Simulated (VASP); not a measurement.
# BaS (Fm-3m) in VASP: notebook

BaS is run at these levels: r2SCAN; tasks: relaxation of the atoms.

All numbers are computed with VASP 6.6.1; they aren't measurements. Logs are shortened: lines on timing, memory, paths and dates and some standing lists are left out, and cuts for length are marked.

### 1 The cell of the first run

The structure is cubic, space group Fm-3m (No. 225). Conventional cell: a = 6.510 Å, b = 6.510 Å, c = 6.510 Å, α = 90.00°, β = 90.00°, γ = 90.00°. Within 4.3 Å of Ba (site symmetry m-3m) lie 6 S at 3.26 Å. S (site symmetry m-3m) has 6 Ba at 3.26 Å within 4.3 Å.

### 2 Relaxation of the atoms, r2SCAN

The input, POSCAR:

```
BaS
1.0
    0.0000000000      3.2551220000      3.2551220000
    3.2551220000      0.0000000000      3.2551220000
    3.2551220000      3.2551220000      0.0000000000
Ba S
1 1
Direct
    0.0000000000      0.0000000000      0.0000000000
    0.5000000000      0.5000000000      0.5000000000
```

The input, INCAR.step1:

```
SYSTEM = BaS
ALGO = Normal
EDIFF = 1E-4
ENCUT = 520
GGA = PE
ISMEAR = -1
LASPH = .TRUE.
LCHARG = .FALSE.
LREAL = .FALSE.
LWAVE = .TRUE.
NELM = 100
PREC = Accurate
SIGMA = 0.02
```

The input, INCAR.step2:

```
SYSTEM = BaS
ALGO = Normal
EDIFF = 1E-6
EDIFFG = -0.01
ENCUT = 520
IBRION = 2
ISIF = 2
ISMEAR = -1
ISTART = 1
LASPH = .TRUE.
LCHARG = .FALSE.
LMIXTAU = .TRUE.
LREAL = .FALSE.
LWAVE = .FALSE.
METAGGA = R2SCAN
NELM = 100
NSW = 50
PREC = Accurate
SIGMA = 0.02
```

The input, KPOINTS:

```
k-points
0
G
  8 8 8
  0 0 0
```

Potentials or basis: VASP PAW PBE potentials, release 64 (Ba_sv, S).

Run with:

```sh
$ cat potpaw_PBE.64/Ba_sv/POTCAR potpaw_PBE.64/S/POTCAR > POTCAR
$ cp INCAR.step1 INCAR
$ mpirun -np 1 vasp_std > vasp.out
$ cp INCAR.step2 INCAR
$ mpirun -np 1 vasp_std > vasp.out
```

OUTCAR:

```text
SYSTEM = BaS
   EDIFF = 1E-6
   EDIFFG = -0.01
   ENCUT = 520
   IBRION = 2
   ISIF = 2
   ISMEAR = -1
   ISTART = 1
   LASPH = .TRUE.
   LREAL = .FALSE.
   METAGGA = R2SCAN
   NELM = 100
   NSW = 50
   PREC = Accurate

 ion  position               nearest neighbor table
   1  0.000  0.000  0.000-   2 3.26   2 3.26   2 3.26   2 3.26   2 3.26   2 3.26
   2  0.500  0.500  0.500-   1 3.26   1 3.26   1 3.26   1 3.26   1 3.26   1 3.26

  LATTYP: Found a face centered cubic cell.
 ALAT       =     6.5102440000

  Lattice vectors:

 A1 = (   0.0000000000,   3.2551220000,   3.2551220000)
 A2 = (   3.2551220000,   0.0000000000,   3.2551220000)
 A3 = (   3.2551220000,   3.2551220000,   0.0000000000)

Analysis of symmetry for initial positions (statically):
=====================================================================
 Subroutine PRICEL returns:
 Original cell was already a primitive cell.

 Routine SETGRP: Setting up the symmetry group for a
 face centered cubic supercell.

 Subroutine GETGRP returns: Found 48 space group operations
 (whereof 48 operations were pure point group operations)
 out of a pool of 48 trial point group operations.

The static configuration has the point symmetry O_h .

Analysis of symmetry for dynamics (positions and initial velocities):
=====================================================================
 Subroutine PRICEL returns:
 Original cell was already a primitive cell.

 Routine SETGRP: Setting up the symmetry group for a
 face centered cubic supercell.

 Subroutine GETGRP returns: Found 48 space group operations
 (whereof 48 operations were pure point group operations)
 out of a pool of 48 trial point group operations.

The dynamic configuration has the point symmetry O_h .

 Subroutine INISYM returns: Found 48 space group operations
 (whereof 48 operations are pure point group operations),
 and found     1 'primitive' translations

----------------------------------------------------------------------------------------

                                     Primitive cell

  volume of cell :      68.9814

  direct lattice vectors                    reciprocal lattice vectors
     0.000000000  3.255122000  3.255122000    -0.153604074  0.153604074  0.153604074
     3.255122000  0.000000000  3.255122000     0.153604074 -0.153604074  0.153604074
     3.255122000  3.255122000  0.000000000     0.153604074  0.153604074 -0.153604074

  length of vectors
     4.603437680  4.603437680  4.603437680     0.266050060  0.266050060  0.266050060

  position of ions in fractional coordinates (direct lattice)
     0.000000000  0.000000000  0.000000000
     0.500000000  0.500000000  0.500000000

  ion indices of the primitive-cell ions
   primitive index   ion index
                 1           1
                 2           2

----------------------------------------------------------------------------------------

 KPOINTS: k-points

Automatic generation of k-mesh.
 Grid dimensions read from file:
 generate k-points for:    8    8    8

 Generating k-lattice:

  Cartesian coordinates                     Fractional coordinates (reciprocal lattice)
    -0.019200509  0.019200509  0.019200509     0.125000000  0.000000000  0.000000000
     0.019200509 -0.019200509  0.019200509     0.000000000  0.125000000  0.000000000
     0.019200509  0.019200509 -0.019200509     0.000000000  0.000000000  0.125000000

  Length of vectors
     0.033256258  0.033256258  0.033256258

  Shift w.r.t. Gamma in fractional coordinates (k-lattice)
     0.000000000  0.000000000  0.000000000

 Subroutine IBZKPT returns following result:
 ===========================================

 Found     29 irreducible k-points:

 Following reciprocal coordinates:
            Coordinates               Weight
  0.000000  0.000000  0.000000      1.000000
  0.125000  0.000000  0.000000      8.000000
  0.250000  0.000000  0.000000      8.000000
  0.375000  0.000000  0.000000      8.000000
  0.500000  0.000000  0.000000      4.000000
  0.125000  0.125000  0.000000      6.000000
[... 16 lines left out ...]
  0.500000  0.250000  0.125000     48.000000
 -0.375000  0.250000  0.125000     24.000000
 [... further k-points ...]
   k-points           NKPTS =     29   k-points in BZ     NKDIM =     29   number of bands    NBANDS=     12
   number of dos      NEDOS =    301   number of ions     NIONS =      2
   total plane-waves  NPLWV =  46656
   dimension x,y,z NGX =    36 NGY =   36 NGZ =   36
   dimension x,y,z NGXF=    72 NGYF=   72 NGZF=   72
   ions per type =               1   1
   NGX,Y,Z   is equivalent  to a cutoff of  13.00, 13.00, 13.00 a.u.
   NGXF,Y,Z  is equivalent  to a cutoff of  26.00, 26.00, 26.00 a.u.
 SYSTEM =  BaS
   PREC   = accura    normal or accurate (medium, high low for compatibility)
   ISTART =      1    job   : 0-new  1-cont  2-samecut
   ICHARG =      0    charge: 1-file 2-atom 10-const
   ISPIN  =      1    spin polarized calculation?
   LNONCOLLINEAR =      F non collinear calculations
   LSORBIT =      F    spin-orbit coupling
   LASPH  =      T    aspherical Exc in radial PAW
   ENCUT  =  520.0 eV  38.22 Ry    6.18 a.u.   8.56  8.56  8.56*2*pi/ulx,y,z
   NELM   =    100;   NELMIN=  2; NELMDL=  0     # of ELM steps
   EDIFF  = 0.1E-05   stopping-criterion for ELM
   LREAL  =      F    real-space projection
   EDIFFG = -.1E-01   stopping-criterion for IOM
   NSW    =     50    number of steps for IOM
   IBRION =      2    ionic relax: 0-MD 1-quasi-New 2-CG
   NFREE  =      1    steps in history (QN), initial steepest desc. (CG)
   ISIF   =      2    stress and relaxation
   ISYM   =      2    0-nonsym 1-usesym 2-fastsym
   POTIM  = 0.5000    time-step for ionic-motion
   TEBEG  =    0.0;   TEEND  =   0.0 temperature during run
   PSTRESS=    0.0 pullay stress
   NELECT =      16.0000    total number of electrons
   NUPDOWN=      -1.0000    fix difference up-down
   EMIN   =  10.00;   EMAX   =-10.00  energy-range for DOS
   EFERMI =   0.00;   METHOD = LEGACY
   ISMEAR =    -1;   SIGMA  =   0.02  broadening in eV -4-tet -1-fermi 0-gaus
   EFERMI_NEDOS =   21; number of points for ismear=-14 and -15
   IALGO  =     38    algorithm
   IMIX   =      4    mixing-type and parameters
     AMIX     =   0.40;   BMIX     =  1.00
     AMIX_MAG =   1.60;   BMIX_MAG =  1.00
  volume/ion in A,a.u.               =      34.49       232.75
  Fermi-wavevector in a.u.,A,eV,Ry     =   1.005860  1.900800 13.765755  1.011754
  Thomas-Fermi vector in A             =   2.138566
   LORBIT       =      0    0 simple, 1 ext, 2 COOP (PROOUT), +10 PAW based schemes
   METAGGA = R2SCAN    functional components
   LHFCALC =     F    Hartree Fock is set to
   AEXX    =    0.0000 exact exchange contribution
   IVDW    =     0    specifies the selected vdW correction
   LEPSILON=     F    determine dielectric tensor
   LRPA    =     F    only Hartree local field effects (RPA)
 conjugate gradient relaxation of ions
 non-spin polarized calculation
  energy-cutoff  :      520.00
  volume of cell :       68.98
 maximum number of plane-waves:      1880
 NGX is ok and might be reduce to    36

 number of electron      16.0000000 magnetization

 Free energy of the ion-electron system (eV)
  ---------------------------------------------------
  ext. energy  EPLUGINS =         0.00000000
  ---------------------------------------------------
  free energy    TOTEN  =       -39.20047577 eV

  energy without entropy =      -39.20047577  energy(sigma->0) =      -39.20047577

 E-fermi :   1.3659     XC(G=0):  -8.8295

 val. band max:        0.9331460702   @ k =   0.0000   0.0000   0.0000
 cond. band min:       3.4835255170   @ k =   0.5000   0.5000   0.0000
 fundamental gap:      2.5503794467
 Fermi energy:         1.3659131872

 k-point     1 :       0.0000    0.0000    0.0000
  band No.  band energies     occupation
      1     -26.0698      2.00000
      2     -10.7079      2.00000
      3     -10.7079      2.00000
      4     -10.7079      2.00000
      5      -9.7780      2.00000
      6       0.9331      2.00000
      7       0.9331      2.00000
      8       0.9331      2.00000
      9       4.8629      0.00000
     10       5.2253      0.00000
     11       5.2253      0.00000
     12       5.2253      0.00000

 k-point     2 :       0.1250    0.0000    0.0000
  band No.  band energies     occupation
      1     -26.0647      2.00000
      2     -10.9467      2.00000
      3     -10.7124      2.00000
      4     -10.7124      2.00000
      5      -9.5246      2.00000
      6       0.5658      2.00000
      7       0.7511      2.00000
      8       0.7511      2.00000
      9       5.1942      0.00000
     10       5.4483      0.00000
     11       5.4513      0.00000
     12       5.4513      0.00000

 k-point     3 :       0.2500    0.0000    0.0000
  band No.  band energies     occupation
      1     -26.0523      2.00000
      2     -11.3180      2.00000
      3     -10.7232      2.00000
      4     -10.7232      2.00000
      5      -9.1166      2.00000
      6      -0.1198      2.00000
      7       0.3797      2.00000
      8       0.3797      2.00000
      9       5.4123      0.00000
     10       6.0837      0.00000
     11       6.0837      0.00000
     12       6.5681      0.00000
[... 286 lines left out ...]
 k-point    23 :       0.5000    0.2500    0.1250
  band No.  band energies     occupation
      1     -26.0335      2.00000
      2     -11.4480      2.00000
      3     -10.8566      2.00000
      4     -10.7723      2.00000
      5      -9.0007      2.00000
      6      -0.4262      2.00000
      7       0.0989      2.00000
      8       0.4187      2.00000
      9       5.1870      0.00000
     10       6.8469      0.00000
     11       7.4211      0.00000
     12       7.5936      0.00000

 k-point    24 :      -0.3750    0.2500    0.1250
  band No.  band energies     occupation
      1     -26.0294      2.00000
      2     -11.4922      2.00000
      3     -10.8639      2.00000
      4     -10.7917      2.00000
      5      -8.9613      2.00000
      6      -0.4486      2.00000
      7       0.1372      2.00000
      8       0.1915      2.00000
      9       5.9709      0.00000
     10       6.1405      0.00000
     11       7.8917      0.00000
     12       8.1157      0.00000

 [... further k-points ...]

------------------------ aborting loop because EDIFF is reached ----------------------------------------

  FORCE on cell =-STRESS in cart. coord.  units (eV):
  Direction    XX          YY          ZZ          XY          YZ          ZX
  --------------------------------------------------------------------------------------
  -------------------------------------------------------------------------------------
  Total       -0.4887613     -0.4887613     -0.4887613      0.0000000      0.0000000     -0.0000000
  in kB      -11.3520842    -11.3520842    -11.3520842      0.0000000      0.0000000     -0.0000000
  external PRESSURE =     -11.3520842 kB  Pullay stress =       0.0000000 kB

 VOLUME and BASIS-vectors are now :
 -----------------------------------------------------------------------------
  energy-cutoff  :      520.00
  volume of cell :       68.98
      direct lattice vectors                 reciprocal lattice vectors
     0.000000000  3.255122000  3.255122000    -0.153604074  0.153604074  0.153604074
     3.255122000  0.000000000  3.255122000     0.153604074 -0.153604074  0.153604074
     3.255122000  3.255122000  0.000000000     0.153604074  0.153604074 -0.153604074

 POSITION                                       TOTAL-FORCE (eV/Angst)
 -----------------------------------------------------------------------------------
      0.00000      0.00000      0.00000         0.000000     -0.000000      0.000000
      3.25512      3.25512      3.25512        -0.000000      0.000000     -0.000000
 -----------------------------------------------------------------------------------
    total drift:                                0.000000      0.000000      0.000000

  FREE ENERGIE OF THE ION-ELECTRON SYSTEM (eV)
  ---------------------------------------------------
  free  energy   TOTEN  =       -39.2004757695 eV

  energy  without entropy=      -39.2004757694  energy(sigma->0) =      -39.20047577

 reached required accuracy - stopping structural energy minimisation
```

It took 80 s on 1 thread of AMD EPYC 9R45 (Zen 5), shared host; peak memory 0.19 GiB.

Results:

```yaml
Free_energy: -39.2005 eV
Pressure_after_relaxing: -1.1 GPa
Band_gap_on_the_k_mesh: 2.55 eV (least direct gap 2.71 eV)
```

Final structure:
```yaml
crystal:
  lattice:
    - [0.00000, 3.25512, 3.25512]
    - [3.25512, 0.00000, 3.25512]
    - [3.25512, 3.25512, 0.00000]
  atoms:
    - { symbol: Ba, position: [0.00000, 0.00000, 0.00000] }
    - { symbol: S, position: [0.50000, 0.50000, 0.50000] }
```

Levels at points of the mesh, in eV from the valence-band top:
```
           k point  band 6  band 7  band 8  band 9  band 10  band 11
(0.00, 0.00, 0.00)    0.00    0.00    0.00    3.93     4.29     4.29
(0.50, 0.00, 0.00)   -1.80   -0.98   -0.98    5.83     5.95     6.63
(0.50, 0.50, 0.00)   -0.58   -0.16   -0.16    2.55     6.37     6.37
```

Caveat: the relaxation stopped at its first step, so nothing moved; the PAW data sets were made with another functional, which shifts forces and pressure a little; spin-orbit coupling is left out, which moves the levels of the heavy elements. A k mesh can miss the band edges.

### 3 Relaxation of the atoms, r2SCAN

This run uses another cell than the first one, of 35.15 Å³/atom.

The input, POSCAR:

```
BaS
1.0
    0.0000000000      3.2758558200      3.2758558200
    3.2758558200      0.0000000000      3.2758558200
    3.2758558200      3.2758558200      0.0000000000
Ba S
1 1
Direct
    0.0000000000      0.0000000000      0.0000000000
    0.5000000000      0.5000000000      0.5000000000
```

The input, INCAR.step1:

```
PREC = Accurate
ENCUT = 520
ISMEAR = -1
SIGMA = 0.02
LREAL = F
LASPH = T
NELM = 100
GGA = PE
ALGO = Normal
EDIFF = 1E-4
LWAVE = T
LCHARG = F
```

The input, INCAR.step2:

```
PREC = Accurate
ENCUT = 520
EDIFF = 1E-6
ISMEAR = -1
SIGMA = 0.02
LREAL = F
LASPH = T
NELM = 100
ALGO = Normal
ISIF = 2
LWAVE = F
LCHARG = F
METAGGA = R2SCAN
LMIXTAU = T
IBRION = 2
NSW = 50
EDIFFG = -0.01
ISTART = 1
```

The input, KPOINTS:

```
Automatic mesh
0
Gamma
  8 8 8
```

Potentials or basis: VASP PAW PBE potentials, release 64 (Ba_sv, S).

Run with:

```sh
$ cat potpaw_PBE.64/Ba_sv/POTCAR potpaw_PBE.64/S/POTCAR > POTCAR
$ cp INCAR.step1 INCAR
$ mpirun -np 1 vasp_std > vasp.out
$ cp INCAR.step2 INCAR
$ mpirun -np 1 vasp_std > vasp.out
```

It took 79 s on 1 thread of AMD EPYC 9R45 (Zen 5), shared host; peak memory 0.2 GiB.

It converged, with:

* Free energy: -39.1882 eV
* Pressure after relaxing: -1.8 GPa
* Band gap on the k mesh: 2.58 eV (least direct gap 2.75 eV)

Final structure:
```yaml
crystal:
  lattice:
    - [0.00000, 3.27586, 3.27586]
    - [3.27586, 0.00000, 3.27586]
    - [3.27586, 3.27586, 0.00000]
  atoms:
    - { symbol: Ba, position: [0.00000, 0.00000, 0.00000] }
    - { symbol: S, position: [0.50000, 0.50000, 0.50000] }
```

Levels at points of the mesh, in eV from the valence-band top:
| k point | band 4 | band 5 | band 6 | band 7 | band 8 | band 9 | band 10 | band 11 | band 12 |
| --- | --- | --- | --- | --- | --- | --- | --- | --- | --- |
| (0.00, 0.00, 0.00) | -11.71 | -10.68 | 0.00 | 0.00 | 0.00 | 3.84 | 4.28 | 4.28 | 4.28 |
| (0.50, 0.00, 0.00) | -11.74 | -9.68 | -1.76 | -0.94 | -0.94 | 5.77 | 5.89 | 6.55 | 6.55 |
| (0.50, 0.50, 0.00) | -11.85 | -10.59 | -0.60 | -0.17 | -0.17 | 2.58 | 6.26 | 6.32 | 7.63 |

Caveat: the relaxation stopped at its first step, so nothing moved; the PAW data sets were made with another functional, which shifts forces and pressure a little; spin-orbit coupling is left out, which moves the levels of the heavy elements. A k mesh can miss the band edges.
